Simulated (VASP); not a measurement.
# Ba7Ti8O24 (a cell with a defect) in VASP: single point with LDA

Aim: the single point of Ba7Ti8O24 (a cell with a defect) with LDA.

All numbers are computed with VASP 6.6.1; they aren't measurements. Logs are shortened: lines on timing, memory, paths and dates and some standing lists are left out, and cuts for length are marked.

**1. The cell of the first run**

The cell holds a defect, 39 atoms: a = 7.968 Å, b = 8.037 Å, c = 8.037 Å, α = 89.82°, β = 90.00°, γ = 90.00°.

**2. Single point, LDA**

Input file INCAR:

```
SYSTEM = Ba7Ti8O24
PREC = Accurate
ENCUT = 520
EDIFF = 1E-6
ISMEAR = -1
SIGMA = 0.05
LREAL = Auto
LASPH = .TRUE.
NELM = 60
ALGO = Normal
ISIF = 2
LWAVE = .FALSE.
LCHARG = .FALSE.
GGA = CA
NBANDS = 180
```

Input file KPOINTS:

```
regular mesh
0
G
  2 2 2
  0 0 0
```

Input file POSCAR:

```
Ba7Ti8O24
1.0
    7.9682000000      0.0000000000      0.0000000000
    0.0000000000      5.6741000000      5.6916000000
    0.0000000000     -5.6741000000      5.6916000000
Ba Ti O
7 8 24
Direct
    0.0020589343      0.0040209093      0.0030029505
    0.0024312894      0.0044031096      0.5038044243
    0.0021412615      0.5047813813      0.0042431461
    0.0020757511      0.5035633356      0.5034397918
    0.5025756131      0.0045294823      0.0043007236
    0.5017790718      0.0040952358      0.5035302123
    0.5025265430      0.5048835216      0.5039633756
    0.2615382395      0.2662369544      0.2549512879
    0.2610998720      0.2657968776      0.7652244520
    0.2624022991      0.7569707925      0.2564036541
    0.2615507894      0.7555337310      0.7656727839
    0.7527931026      0.2667088037      0.2559856934
    0.7514293065      0.2658397224      0.7652838633
    0.7549691273      0.7583815018      0.2578494350
    0.7528198338      0.7564858570      0.7661539982
   -0.0073355337      0.2470454790      0.2451542539
    0.2474233829      0.2475434353      0.4892901440
    0.2427585904      0.4937574203      0.2513307799
   -0.0071556939      0.2471348517      0.7465952066
    0.2433818177      0.2437821093      0.9930674585
    0.2433944931      0.4936228341      0.7431973922
   -0.0075142441      0.7460253981      0.2454933313
    0.2470123742      0.7460409171      0.4895856202
    0.2470074797      0.9901563176      0.2455051835
   -0.0073451972      0.7456602556      0.7464704282
    0.2427442835      0.7519237957      0.9931837312
    0.2474068171      0.9898180697      0.7470151582
    0.4950712834      0.2424919527      0.2508122149
    0.7465171557      0.2474115298      0.4896443068
    0.7520224141      0.4937792193      0.2516301560
    0.4951283853      0.2432043797      0.7426846497
    0.7519068296      0.2431939641      0.9930492715
    0.7518723175      0.4936195218      0.7426628944
    0.4949056249      0.7517278109      0.2511553854
    0.7468940288      0.7464644656      0.4898184777
    0.7469023117      0.9903647264      0.2459788326
    0.4950382772      0.7513806922      0.7419124064
    0.7520515298      0.7521959854      0.9932622338
    0.7464884165      0.9901393673      0.7468567322
```

Potentials or basis: VASP PAW LDA potentials, release 64 (Ba_sv, Ti_sv, O).

Started as:

```
> cat potpaw_LDA.64/Ba_sv/POTCAR potpaw_LDA.64/Ti_sv/POTCAR potpaw_LDA.64/O/POTCAR > POTCAR
> mpirun -np 1 vasp_std > vasp.out
```

OUTCAR:

```text
SYSTEM = Ba7Ti8O24
   PREC = Accurate
   ENCUT = 520
   EDIFF = 1E-6
   ISMEAR = -1
   LREAL = Auto
   LASPH = .TRUE.
   NELM = 60
   ISIF = 2
   GGA = CA

 ion  position               nearest neighbor table
   1  0.002  0.004  0.003-  20 2.72  24 2.76  16 2.76  32 2.77  26 2.79  36 2.82  19 2.84  27 2.84
                            38 2.84  22 2.84  39 2.90  25 2.93  15 3.40  11 3.45  14 3.46  13 3.47
   2  0.002  0.004  0.504-  17 2.76  19 2.76  27 2.76  29 2.83  39 2.83  16 2.85  25 2.85  24 2.85
                            23 2.85  36 2.91  35 2.91  22 2.94  14 3.42  10 3.50  12 3.51  15 3.51
   3  0.002  0.505  0.004-  22 2.75  18 2.76  26 2.76  38 2.82  30 2.82  16 2.83  25 2.83  20 2.85
                            21 2.85  32 2.90  33 2.90  19 2.93  13 3.37   9 3.41  15 3.42  12 3.42
   4  0.002  0.504  0.503-  21 2.72  23 2.76  25 2.76  33 2.77  18 2.79  35 2.82  19 2.84  17 2.84
                            30 2.84  22 2.84  29 2.90  16 2.93  12 3.40   8 3.45  14 3.46  13 3.47
   5  0.503  0.005  0.004-  36 2.75  28 2.76  32 2.76  24 2.81  20 2.82  34 2.84  39 2.84  38 2.84
                            31 2.84  26 2.90  27 2.90  37 2.94  11 3.38  15 3.41  10 3.42   9 3.43
   6  0.502  0.004  0.504-  31 2.72  39 2.76  29 2.76  37 2.79  28 2.79  17 2.82  27 2.82  36 2.85
                            35 2.85  34 2.87  24 2.90  23 2.90  10 3.40  14 3.45  11 3.47   8 3.47
   7  0.503  0.505  0.504-  35 2.75  37 2.76  33 2.76  23 2.81  21 2.82  34 2.84  30 2.84  29 2.84
                            31 2.84  18 2.90  17 2.90  28 2.94   8 3.38  12 3.41  10 3.42   9 3.43
   8  0.262  0.266  0.255-  18 1.83  28 1.87  17 1.89  20 2.12  16 2.15  24 2.22   7 3.38   4 3.45
                             3 3.46   6 3.47   5 3.49   2 3.56   1 3.58
   9  0.261  0.266  0.765-  21 1.84  20 1.84  31 1.88  19 2.15  17 2.23  27 2.23   3 3.41   7 3.43
[... 23 lines left out ...]
  26  0.243  0.752  0.993-  11 1.83  10 2.12   3 2.76   1 2.79   5 2.90
  27  0.247  0.990  0.747-  11 1.89   9 2.23   2 2.76   6 2.82   1 2.84   5 2.90
  28  0.495  0.242  0.251-   8 1.87  12 2.06   5 2.76   6 2.79   7 2.94
  29  0.747  0.247  0.490-  12 1.88  13 2.22   6 2.76   2 2.83   7 2.84   4 2.90
  30  0.752  0.494  0.252-  12 1.83  14 2.13   3 2.82   4 2.84   7 2.84
  31  0.495  0.243  0.743-   9 1.88  13 2.06   6 2.72   5 2.84   7 2.84
  32  0.752  0.243  0.993-  13 1.84  12 2.12   5 2.76   1 2.77   3 2.90
  33  0.752  0.494  0.743-  13 1.84  15 2.12   7 2.76   4 2.77   3 2.90
  34  0.495  0.752  0.251-  10 1.85  14 2.07   7 2.84   5 2.84   6 2.87
  35  0.747  0.746  0.490-  14 1.87  15 2.22   7 2.75   4 2.82   6 2.85   2 2.91
  36  0.747  0.990  0.246-  14 1.87  12 2.22   5 2.75   1 2.82   6 2.85   2 2.91
  37  0.495  0.751  0.742-  11 1.87  15 2.06   7 2.76   6 2.79   5 2.94
  38  0.752  0.752  0.993-  15 1.83  14 2.13   3 2.82   1 2.84   5 2.84
  39  0.746  0.990  0.747-  15 1.88  13 2.22   6 2.76   2 2.83   5 2.84   1 2.90

  LATTYP: Found a base centered orthorhombic cell.
 ALAT       =    11.3482000000
 B/A-ratio  =     1.0030841896
 C/A-ratio  =     0.7021554079

  Lattice vectors:

 A1 = (   0.0000000000,   5.6741000000,  -5.6916000000)
 A2 = (   0.0000000000,   5.6741000000,   5.6916000000)
 A3 = (   7.9682000000,   0.0000000000,   0.0000000000)

Analysis of symmetry for initial positions (statically):
[... 199 lines left out ...]
   IALGO  =     38    algorithm
   IMIX   =      4    mixing-type and parameters
     AMIX     =   0.40;   BMIX     =  1.00
     AMIX_MAG =   1.60;   BMIX_MAG =  1.00
  volume/ion in A,a.u.               =      13.20        89.05
  Fermi-wavevector in a.u.,A,eV,Ry     =   1.382573  2.612685 26.007662  1.911509
  Thomas-Fermi vector in A             =   2.507252
   LORBIT       =      0    0 simple, 1 ext, 2 COOP (PROOUT), +10 PAW based schemes
   GGA     = CA    functional components
   LHFCALC =     F    Hartree Fock is set to
   AEXX    =    0.0000 exact exchange contribution
   IVDW    =     0    specifies the selected vdW correction
   LEPSILON=     F    determine dielectric tensor
   LRPA    =     F    only Hartree local field effects (RPA)
 non-spin polarized calculation
  energy-cutoff  :      520.00
  volume of cell :      514.66
 maximum number of plane-waves:     13884
 NGX is ok and might be reduce to    60
   NGX = 29   NGY = 29   NGZ = 29

 number of electron     310.0000026 magnetization

 Free energy of the ion-electron system (eV)
  ---------------------------------------------------
  ext. energy  EPLUGINS =         0.00000000
  ---------------------------------------------------
  free energy    TOTEN  =      -341.39912569 eV

  energy without entropy =     -341.30982209  energy(sigma->0) =     -341.35447389

 E-fermi :   2.7892     XC(G=0): -11.3872

 val. band max:        2.7298142444   @ k =   0.0000   0.0000   0.0000
 cond. band min:       2.7894362459   @ k =   0.5000   0.0000   0.0000
 fundamental gap:      0.0596220015
 Fermi energy:         2.7891637074

 k-point     1 :       0.0000    0.0000    0.0000
  band No.  band energies     occupation
      1     -52.6851      2.00000
      2     -52.6600      2.00000
      3     -52.6507      2.00000
      4     -52.6491      2.00000
      5     -52.6330      2.00000
      6     -52.6329      2.00000
[... 1349 lines left out ...]
    166       6.3509      0.00000
    167       6.3718      0.00000
 [bands above 167 left out]

------------------------ aborting loop because EDIFF is reached ----------------------------------------

  FORCE on cell =-STRESS in cart. coord.  units (eV):
  Direction    XX          YY          ZZ          XY          YZ          ZX
  --------------------------------------------------------------------------------------
  -------------------------------------------------------------------------------------
  Total      -16.7608248    -15.4990032    -15.3226517      0.0003996      0.0137430      0.8996132
  in kB      -52.1776349    -48.2494951    -47.7005004      0.0012440      0.0427830      2.8005596
  external PRESSURE =     -49.3758768 kB  Pullay stress =       0.0000000 kB

 VOLUME and BASIS-vectors are now :
 -----------------------------------------------------------------------------
  energy-cutoff  :      520.00
  volume of cell :      514.66
      direct lattice vectors                 reciprocal lattice vectors
     7.968200000  0.000000000  0.000000000     0.125498858  0.000000000  0.000000000
     0.000000000  5.674100000  5.691600000     0.000000000  0.088119702  0.087848760
     0.000000000 -5.674100000  5.691600000     0.000000000 -0.088119702  0.087848760

 POSITION                                       TOTAL-FORCE (eV/Angst)
 -----------------------------------------------------------------------------------
      0.01641      0.00578      0.03998        -0.020291     -0.004657     -0.036197
      0.01937     -2.83365      2.89251        -0.019067     -0.002759     -0.036863
      0.01706      2.84010      2.89716        -0.017208      0.000434     -0.040566
      0.01654      0.00070      5.73146        -0.021074      0.001762     -0.035275
      4.00462      0.00130      0.05026        -0.022443      0.001485     -0.041846
      3.99828     -2.83384      2.88920        -0.019147     -0.001312     -0.041970
[... 31 lines left out ...]
      5.99250     -1.36783      9.93445        -0.028174     -0.086549      0.052902
      5.94817      1.38041      9.88629         0.006206      0.049840      0.057053
 -----------------------------------------------------------------------------------
    total drift:                               -0.031261      0.001222     -0.059615

  FREE ENERGIE OF THE ION-ELECTRON SYSTEM (eV)
  ---------------------------------------------------
  free  energy   TOTEN  =      -341.3991256874 eV

  energy  without entropy=     -341.3098220912  energy(sigma->0) =     -341.35447389
```

It took 51 min on 1 thread of Oxide Virtual Turin-like, shared host; peak memory 0.65 GiB.

What came out:

| Item | Value |
| --- | --- |
| Free energy | -341.3991 eV |
| Pressure | -4.9 GPa |
| Largest force | 0.146 eV/Å |
| Band gap on the k mesh | zero (bands 155 and 156 overlap by 0.47 eV) |

Forces in eV/Å, atoms in the order of the input:
```
Ba  -0.020 -0.005 -0.036
Ba  -0.019 -0.003 -0.037
Ba  -0.017  0.000 -0.041
Ba  -0.021  0.002 -0.035
Ba  -0.022  0.001 -0.042
Ba  -0.019 -0.001 -0.042
Ba  -0.020 -0.004 -0.042
Ti  -0.047 -0.013 -0.103
Ti  -0.043 -0.002 -0.107
Ti  -0.070  0.002 -0.098
Ti  -0.056  0.010 -0.104
Ti  -0.042 -0.011 -0.121
Ti  -0.041  0.007 -0.136
Ti  -0.067  0.005 -0.130
Ti  -0.050  0.006 -0.112
O    0.050 -0.002  0.013
O    0.005 -0.044  0.058
O    0.042  0.075  0.058
O    0.045  0.001  0.008
O    0.030 -0.035  0.077
O    0.030  0.030  0.077
O    0.054  0.001  0.022
O    0.003 -0.044  0.064
O    0.000  0.044  0.063
O    0.049  0.002  0.014
O    0.041 -0.078  0.060
O    0.005  0.049  0.059
O    0.060  0.041  0.023
O    0.007 -0.047  0.057
O   -0.028  0.091  0.056
O    0.044  0.001  0.043
O   -0.012 -0.031  0.097
O   -0.011  0.030  0.095
O    0.077  0.000 -0.030
O    0.010 -0.044  0.070
O    0.010  0.044  0.067
O    0.063 -0.041  0.025
O   -0.028 -0.087  0.053
O    0.006  0.050  0.057
```

Stress tensor (GPa, compression positive):
```
-5.22  0.00  0.28
 0.00 -4.82  0.00
 0.28  0.00 -4.77
```

Caveat: the k points lie up to 0.39 Å⁻¹ apart; spin-orbit coupling is left out, which moves the levels of the heavy elements; semilocal functionals often make such compounds metallic where correlation or magnetic order opens a gap, which also shifts bond lengths.

The gap in the log of VASP goes by the Fermi energy; the results here count the filled bands.